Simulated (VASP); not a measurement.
# TaSi2 (I4/mmm) in VASP: a series of runs

The runs below take TaSi2 through relaxation of cell and atoms, single point, with r2SCAN.

Everything below comes from runs of VASP 6.6.1. Logs are shortened: lines on timing, memory, paths and dates and some standing lists are left out, and cuts for length are marked.

**1. The cell of the first run**

Symmetry: I4/mmm, No. 139, tetragonal system. The conventional cell has a = 3.256 Å, b = 3.256 Å, c = 7.913 Å, α = 90.00°, β = 90.00°, γ = 90.00°. Within 3.4 Å of Si (site symmetry 4mm) lie 9 Si at 2.61 to 3.26 Å and 5 Ta at 2.65 Å. Within 3.5 Å of Ta (site symmetry 4/mmm) lie 10 Si at 2.65 Å and 4 Ta at 3.26 Å.

**2. Relaxation of cell and atoms, r2SCAN**

POSCAR reads:

```
TaSi2
1.0
   -1.6279959001      1.6279959001      3.9566251864
    1.6279959001     -1.6279959001      3.9566251864
    1.6279959001      1.6279959001     -3.9566251864
Si Ta
2 1
Direct
    0.3348248948      0.3348248948      0.0000000000
    0.6651751052      0.6651751052      0.0000000000
    0.0000000000      0.0000000000      0.0000000000
```

INCAR.step1 reads:

```
SYSTEM = TaSi2
PREC     = Accurate       ! precision mode
ENCUT    = 600            ! plane-wave cutoff, eV
ISMEAR   = 0              ! smearing method
SIGMA    = 0.1            ! smearing width, eV
LREAL    = .FALSE.        ! projectors in reciprocal space
LASPH    = .TRUE.         ! aspherical terms in the spheres
NELM     = 100            ! most SCF steps
GGA      = PE             ! functional
ALGO     = Normal         ! electronic algorithm
EDIFF    = 1E-4           ! SCF threshold, eV
LWAVE    = .TRUE.         ! write WAVECAR
LCHARG   = .FALSE.        ! write CHGCAR
```

INCAR.step2 reads:

```
SYSTEM = TaSi2
PREC     = Accurate       ! precision mode
ENCUT    = 600            ! plane-wave cutoff, eV
EDIFF    = 1E-7           ! SCF threshold, eV
ISMEAR   = 0              ! smearing method
SIGMA    = 0.1            ! smearing width, eV
LREAL    = .FALSE.        ! projectors in reciprocal space
LASPH    = .TRUE.         ! aspherical terms in the spheres
NELM     = 100            ! most SCF steps
ALGO     = Normal         ! electronic algorithm
ISIF     = 3              ! what is computed and relaxed
LWAVE    = .FALSE.        ! write WAVECAR
LCHARG   = .FALSE.        ! write CHGCAR
METAGGA  = R2SCAN         ! meta-GGA
LMIXTAU  = .TRUE.       
IBRION   = 2              ! ionic algorithm
NSW      = 80             ! ionic steps
EDIFFG   = -0.05          ! ionic threshold
ISTART   = 1
```

KPOINTS reads:

```
regular mesh
0
G
  8 8 8
  0 0 0
```

Potentials or basis: VASP PAW PBE potentials, release 64 (Si, Ta_pv).

The run is started by

```
> cat potpaw_PBE.64/Si/POTCAR potpaw_PBE.64/Ta_pv/POTCAR > POTCAR
> cp INCAR.step1 INCAR
> mpirun -np 1 vasp_std > vasp.out
> cp INCAR.step2 INCAR
> mpirun -np 1 vasp_std > vasp.out
```

OUTCAR:

```text
SYSTEM = TaSi2
   PREC = Accurate
   ENCUT = 600
   EDIFF = 1E-7
   ISMEAR = 0
   LREAL = .FALSE.
   LASPH = .TRUE.
   NELM = 100
   ISIF = 3
   METAGGA = R2SCAN
   IBRION = 2
   NSW = 80
   EDIFFG = -0.05
   ISTART = 1

 ion  position               nearest neighbor table
   1  0.335  0.335  0.000-   2 2.61   3 2.65   3 2.65   3 2.65   3 2.65   3 2.65   2 2.67   2 2.67
                             2 2.67   2 2.67
   2  0.665  0.665  0.000-   1 2.61   3 2.65   3 2.65   3 2.65   3 2.65   3 2.65   1 2.67   1 2.67
                             1 2.67   1 2.67
   3  0.000  0.000  0.000-   2 2.65   2 2.65   1 2.65   2 2.65   1 2.65   1 2.65   2 2.65   1 2.65
                             1 2.65   2 2.65

  LATTYP: Found a body centered tetragonal cell.
 ALAT       =     3.2559918002
 C/A-ratio  =     2.4303655717

  Lattice vectors:

 A1 = (  -1.6279959001,   1.6279959001,   3.9566251864)
 A2 = (   1.6279959001,  -1.6279959001,   3.9566251864)
 A3 = (   1.6279959001,   1.6279959001,  -3.9566251864)

Analysis of symmetry for initial positions (statically):
=====================================================================
 Subroutine PRICEL returns:
 Original cell was already a primitive cell.

 Routine SETGRP: Setting up the symmetry group for a
 body centered tetragonal supercell.

 Subroutine GETGRP returns: Found 16 space group operations
 (whereof 16 operations were pure point group operations)
 out of a pool of 16 trial point group operations.

The static configuration has the point symmetry D_4h.

Analysis of symmetry for dynamics (positions and initial velocities):
=====================================================================
 Subroutine PRICEL returns:
 Original cell was already a primitive cell.

 Routine SETGRP: Setting up the symmetry group for a
 body centered tetragonal supercell.

 Subroutine GETGRP returns: Found 16 space group operations
 (whereof 16 operations were pure point group operations)
 out of a pool of 16 trial point group operations.

The dynamic configuration has the point symmetry D_4h.

 Subroutine INISYM returns: Found 16 space group operations
 (whereof 16 operations are pure point group operations),
 and found     1 'primitive' translations

----------------------------------------------------------------------------------------

                                     Primitive cell

  volume of cell :      41.9461

  direct lattice vectors                    reciprocal lattice vectors
    -1.627995900  1.627995900  3.956625186     0.000000000  0.307126081  0.126370322
     1.627995900 -1.627995900  3.956625186     0.307126081  0.000000000  0.126370322
     1.627995900  1.627995900 -3.956625186     0.307126081  0.307126081  0.000000000

  length of vectors
     4.577731334  4.577731334  4.577731334     0.332108247  0.332108247  0.434341869

  position of ions in fractional coordinates (direct lattice)
     0.334824895  0.334824895  0.000000000
     0.665175105  0.665175105  0.000000000
     0.000000000  0.000000000  0.000000000

  ion indices of the primitive-cell ions
   primitive index   ion index
                 1           1
                 2           2
                 3           3

----------------------------------------------------------------------------------------

 KPOINTS: regular mesh

Automatic generation of k-mesh.
 Grid dimensions read from file:
 generate k-points for:    8    8    8

 Generating k-lattice:

  Cartesian coordinates                     Fractional coordinates (reciprocal lattice)
     0.000000000  0.038390760  0.015796290     0.125000000  0.000000000  0.000000000
     0.038390760  0.000000000  0.015796290     0.000000000  0.125000000  0.000000000
     0.038390760  0.038390760  0.000000000     0.000000000  0.000000000  0.125000000

  Length of vectors
     0.041513531  0.041513531  0.054292734

  Shift w.r.t. Gamma in fractional coordinates (k-lattice)
     0.000000000  0.000000000  0.000000000

 Subroutine IBZKPT returns following result:
 ===========================================

 Found     59 irreducible k-points:

 Following reciprocal coordinates:
            Coordinates               Weight
  0.000000  0.000000  0.000000      1.000000
  0.125000  0.000000 -0.000000      8.000000
  0.250000  0.000000 -0.000000      8.000000
  0.375000  0.000000 -0.000000      8.000000
  0.500000  0.000000 -0.000000      4.000000
  0.125000  0.125000 -0.000000      8.000000
[... 16 lines left out ...]
  0.250000  0.125000  0.125000     16.000000
  0.375000  0.125000  0.125000      8.000000
 [... further k-points ...]
   k-points           NKPTS =     59   k-points in BZ     NKDIM =     59   number of bands    NBANDS=     13
   number of dos      NEDOS =    301   number of ions     NIONS =      3
   total plane-waves  NPLWV =  64000
   dimension x,y,z NGX =    40 NGY =   40 NGZ =   40
   dimension x,y,z NGXF=    80 NGYF=   80 NGZF=   80
   ions per type =               2   1
   NGX,Y,Z   is equivalent  to a cutoff of  14.53, 14.53, 14.53 a.u.
   NGXF,Y,Z  is equivalent  to a cutoff of  29.05, 29.05, 29.05 a.u.
 SYSTEM =  TaSi2
   PREC   = accura    normal or accurate (medium, high low for compatibility)
   ISTART =      1    job   : 0-new  1-cont  2-samecut
   ICHARG =      0    charge: 1-file 2-atom 10-const
   ISPIN  =      1    spin polarized calculation?
   LNONCOLLINEAR =      F non collinear calculations
   LSORBIT =      F    spin-orbit coupling
   LASPH  =      T    aspherical Exc in radial PAW
   ENCUT  =  600.0 eV  44.10 Ry    6.64 a.u.   9.14  9.14  9.14*2*pi/ulx,y,z
   NELM   =    100;   NELMIN=  2; NELMDL=  0     # of ELM steps
   EDIFF  = 0.1E-06   stopping-criterion for ELM
   LREAL  =      F    real-space projection
   EDIFFG = -.5E-01   stopping-criterion for IOM
   NSW    =     80    number of steps for IOM
   IBRION =      2    ionic relax: 0-MD 1-quasi-New 2-CG
   NFREE  =      1    steps in history (QN), initial steepest desc. (CG)
   ISIF   =      3    stress and relaxation
   ISYM   =      2    0-nonsym 1-usesym 2-fastsym
   POTIM  = 0.5000    time-step for ionic-motion
   TEBEG  =    0.0;   TEEND  =   0.0 temperature during run
   PSTRESS=    0.0 pullay stress
   NELECT =      19.0000    total number of electrons
   NUPDOWN=      -1.0000    fix difference up-down
   EMIN   =  10.00;   EMAX   =-10.00  energy-range for DOS
   EFERMI =   0.00;   METHOD = LEGACY
   ISMEAR =     0;   SIGMA  =   0.10  broadening in eV -4-tet -1-fermi 0-gaus
   EFERMI_NEDOS =   21; number of points for ismear=-14 and -15
   IALGO  =     38    algorithm
   IMIX   =      4    mixing-type and parameters
     AMIX     =   0.40;   BMIX     =  1.00
     AMIX_MAG =   1.60;   BMIX_MAG =  1.00
  volume/ion in A,a.u.               =      13.98        94.36
  Fermi-wavevector in a.u.,A,eV,Ry     =   1.257271  2.375897 21.507138  1.580730
  Thomas-Fermi vector in A             =   2.390938
   LORBIT       =      0    0 simple, 1 ext, 2 COOP (PROOUT), +10 PAW based schemes
   METAGGA = R2SCAN    functional components
   LHFCALC =     F    Hartree Fock is set to
   AEXX    =    0.0000 exact exchange contribution
   IVDW    =     0    specifies the selected vdW correction
   LEPSILON=     F    determine dielectric tensor
   LRPA    =     F    only Hartree local field effects (RPA)
 conjugate gradient relaxation of ions
 non-spin polarized calculation
 Gauss-broadening in eV      SIGMA  =   0.10
  energy-cutoff  :      600.00
  volume of cell :       41.95
 maximum number of plane-waves:      1436
 NGX is ok and might be reduce to    40

--------------------------------------- Ionic step        1  -------------------------------------------

 number of electron      19.0000000 magnetization

 Free energy of the ion-electron system (eV)
  ---------------------------------------------------
  ext. energy  EPLUGINS =         0.00000000
  ---------------------------------------------------
  free energy    TOTEN  =       -67.15300127 eV

  energy without entropy =      -67.14701860  energy(sigma->0) =      -67.15000993

------------------------ aborting loop because EDIFF is reached ----------------------------------------

  FORCE on cell =-STRESS in cart. coord.  units (eV):
  Direction    XX          YY          ZZ          XY          YZ          ZX
  --------------------------------------------------------------------------------------
  -------------------------------------------------------------------------------------
  Total        1.6223050      1.6223050      4.0431253      0.0000000     -0.0000000      0.0000000
  in kB       61.9657289     61.9657289    154.4316332      0.0000000     -0.0000000      0.0000000
  external PRESSURE =      92.7876970 kB  Pullay stress =       0.0000000 kB
[... 207 lines left out ...]
  energy  without entropy=      -67.2231898443  energy(sigma->0) =      -67.22587197

--------------------------------------- Ionic step        7  -------------------------------------------

 number of electron      19.0000000 magnetization

 Free energy of the ion-electron system (eV)
  ---------------------------------------------------
  ext. energy  EPLUGINS =         0.00000000
  ---------------------------------------------------
  free energy    TOTEN  =       -67.22998663 eV

  energy without entropy =      -67.22485357  energy(sigma->0) =      -67.22742010

 E-fermi :   8.6652     XC(G=0): -12.9912

 val. band max:        8.6471410565   @ k =  -0.2500   0.3750   0.1250
 cond. band min:       8.6734232290   @ k =   0.3750   0.1250   0.0000
 fundamental gap:      0.0262821724
 Fermi energy:         8.6652305867

 k-point     1 :       0.0000    0.0000    0.0000
  band No.  band energies     occupation
      1     -26.3272      2.00000
      2     -26.1622      2.00000
      3     -26.1622      2.00000
      4      -4.7774      2.00000
      5       2.8259      2.00000
      6       5.2490      2.00000
      7       6.9360      2.00000
      8       7.0143      2.00000
      9       7.0143      2.00000
     10      11.3763      0.00000
     11      12.1550      0.00000
     12      12.9320      0.00000
     13      12.9320      0.00000
[... 353 lines left out ...]
 k-point    24 :       0.3750    0.1250    0.1250
  band No.  band energies     occupation
      1     -26.4158      2.00000
      2     -26.2891      2.00000
      3     -26.2669      2.00000
      4      -0.1833      2.00000
      5       0.1962      2.00000
      6       3.6348      2.00000
      7       5.2486      2.00000
      8       6.3550      2.00000
      9       7.3061      2.00000
     10       7.9475      2.00000
     11      10.0004      0.00000
     12      13.1773      0.00000
     13      13.8219      0.00000

 [... further k-points ...]

------------------------ aborting loop because EDIFF is reached ----------------------------------------

  FORCE on cell =-STRESS in cart. coord.  units (eV):
  Direction    XX          YY          ZZ          XY          YZ          ZX
  --------------------------------------------------------------------------------------
  -------------------------------------------------------------------------------------
  Total        0.0325517      0.0325517     -0.0398449      0.0000000      0.0000000     -0.0000000
  in kB        1.1972563      1.1972563     -1.4655007      0.0000000      0.0000000     -0.0000000
  external PRESSURE =       0.3096706 kB  Pullay stress =       0.0000000 kB
[... 18 lines left out ...]
  FREE ENERGIE OF THE ION-ELECTRON SYSTEM (eV)
  ---------------------------------------------------
  free  energy   TOTEN  =       -67.2299866288 eV

  energy  without entropy=      -67.2248535685  energy(sigma->0) =      -67.22742010

 reached required accuracy - stopping structural energy minimisation
```

Run time: 44 min. Hardware: 1 thread of Intel Xeon 8259CL, shared host; peak memory 0.3 GiB.

Results:

- Free energy: -67.2300 eV
- Relaxed volume: 14.52 Å³/atom
- Relaxed cell: a = 4.688 Å, b = 4.688 Å, c = 4.688 Å, α = 139.20°, β = 139.20°, γ = 59.07°
- Space group after relaxing (to 0.1 Å): I4/mmm (No. 139)
- Energy gained by relaxing: 25.7 meV/atom
- Ionic steps: 7
- Pressure after relaxing: 0.0 GPa
- Largest force after relaxing: 0.027 eV/Å
- Band gap on the k mesh: zero (an odd number of electrons rules out a gap without spin polarisation)

Forces on the atoms (eV/Å):
```
Si   0.000  0.000 -0.027
Si   0.000  0.000  0.027
Ta   0.000  0.000  0.000
```

Stress tensor (GPa, compression positive):
```
 0.12  0.00  0.00
 0.00  0.12  0.00
 0.00  0.00 -0.15
```

Step by step:
| step | energy change (eV) | largest force (eV/Å) | pressure (GPa) | volume (Å³) |
| --- | --- | --- | --- | --- |
| 1 | 0.0000 | 0.3946 | 9.28 | 41.95 |
| 2 | 0.0762 | 0.0409 | -12.71 | 47.03 |
| 3 | -0.0690 | 0.2051 | -1.06 | 43.94 |
| 4 | -0.0690 | 0.2090 | -0.85 | 43.89 |
| 5 | -0.0754 | 0.1426 | -0.06 | 43.62 |
| 6 | -0.0756 | 0.1292 | 0.10 | 43.57 |
| 7 | -0.0770 | 0.0268 | 0.03 | 43.56 |

Final structure:
```cif
data_structure
_symmetry_space_group_name_H-M 'P 1'
_symmetry_Int_Tables_number 1
_cell_length_a 4.6877
_cell_length_b 4.6877
_cell_length_c 4.6877
_cell_angle_alpha 139.198
_cell_angle_beta 139.198
_cell_angle_gamma 59.073
_cell_volume 43.56
loop_
_atom_site_label
_atom_site_type_symbol
_atom_site_fract_x
_atom_site_fract_y
_atom_site_fract_z
_atom_site_occupancy
Si1 Si 0.33147 0.33147 0.00000 1
Si2 Si 0.66853 0.66853 0.00000 1
Ta1 Ta 0.00000 0.00000 0.00000 1
```

Caveat: the PAW data sets were made with another functional, which shifts forces and pressure a little; spin-orbit coupling is left out, which moves the levels of the heavy elements; an odd number of electrons without spin polarisation forces a metal; a magnetic or distorted state may lie lower; the relaxation stopped at a loose force limit of 0.05 eV/Å, so its end isn't a converged minimum. Zero-point motion and thermal expansion aren't in these numbers.

**3. Single point, r2SCAN**

This run uses another cell than the first one, of 14.49 Å³/atom.

POSCAR reads:

```
TaSi2
1.0
   -1.6331625712      1.6331625712      4.0758441382
    1.6331625712     -1.6331625712      4.0758441382
    1.6331625712      1.6331625712     -4.0758441382
Si Ta
2 1
Direct
    0.3316056358      0.3316056358      0.0000000000
    0.6683943642      0.6683943642      0.0000000000
    0.0000000000      0.0000000000      0.0000000000
```

INCAR.step1 reads:

```
PREC     = Accurate       # precision mode
ENCUT    = 520            # plane-wave cutoff, eV
ISMEAR   = 0              # smearing method
SIGMA    = 0.1            # smearing width, eV
LREAL    = F              # projectors in reciprocal space
LASPH    = T              # aspherical terms in the spheres
NELM     = 60             # most SCF steps
NBANDS   = 16             # bands
GGA      = PE             # functional
ALGO     = Normal         # electronic algorithm
EDIFF    = 1E-4           # SCF threshold, eV
LWAVE    = T              # write WAVECAR
LCHARG   = F              # write CHGCAR
```

INCAR.step2 reads:

```
PREC     = Accurate       # precision mode
ENCUT    = 520            # plane-wave cutoff, eV
EDIFF    = 1E-7           # SCF threshold, eV
ISMEAR   = 0              # smearing method
SIGMA    = 0.1            # smearing width, eV
LREAL    = F              # projectors in reciprocal space
LASPH    = T              # aspherical terms in the spheres
NELM     = 60             # most SCF steps
ALGO     = Normal         # electronic algorithm
ISIF     = 2              # what is computed and relaxed
LWAVE    = F              # write WAVECAR
LCHARG   = T              # write CHGCAR
METAGGA  = R2SCAN         # meta-GGA
LMIXTAU  = T            
LELF     = T              # ELF
LVHAR    = T            
NBANDS   = 16             # bands
ISTART   = 1
```

KPOINTS reads:

```
regular mesh
0
Gamma
  18 18 18
```

Potentials or basis: VASP PAW PBE potentials, release 64 (Si, Ta_pv).

The run is started by

```
> cat potpaw_PBE.64/Si/POTCAR potpaw_PBE.64/Ta_pv/POTCAR > POTCAR
> cp INCAR.step1 INCAR
> mpirun -np 1 vasp_std > vasp.out
> cp INCAR.step2 INCAR
> mpirun -np 1 vasp_std > vasp.out
```

Wall time 44 min (1 thread of Intel Xeon 8259CL, shared host); peak memory 0.47 GiB.

It converged, with:

| Property | Result |
| --- | --- |
| Free energy | -67.2326 eV |
| Pressure | 0.4 GPa |
| Band gap on the k mesh | zero (an odd number of electrons rules out a gap without spin polarisation) |

Stress tensor (GPa, compression positive):
```
0.42 0.00 0.00
0.00 0.42 0.00
0.00 0.00 0.28
```

Levels at points of the mesh, in eV from the Fermi level:
```tsv
k point	band 5	band 6	band 7	band 8	band 9	band 10	band 11	band 12	band 13	band 14
(0.00, 0.00, 0.00)	-5.82	-3.38	-1.70	-1.62	-1.62	2.75	3.53	4.05	4.30	4.30
(0.50, 0.00, 0.00)	-9.15	-4.66	-4.05	-1.41	-1.20	1.36	3.62	4.69	4.93	5.90
(0.50, 0.50, 0.00)	-6.10	-5.21	-4.97	-4.02	-2.03	-0.71	3.24	5.02	5.33	5.35
(0.50, 0.50, 0.50)	-10.10	-2.27	-1.27	0.01	0.01	1.17	1.17	2.95	4.80	5.69
```

Caveat: the PAW data sets were made with another functional, which shifts forces and pressure a little; spin-orbit coupling is left out, which moves the levels of the heavy elements; an odd number of electrons without spin polarisation forces a metal; a magnetic or distorted state may lie lower.

The gap in the log of VASP goes by the Fermi energy; the results here count the filled bands.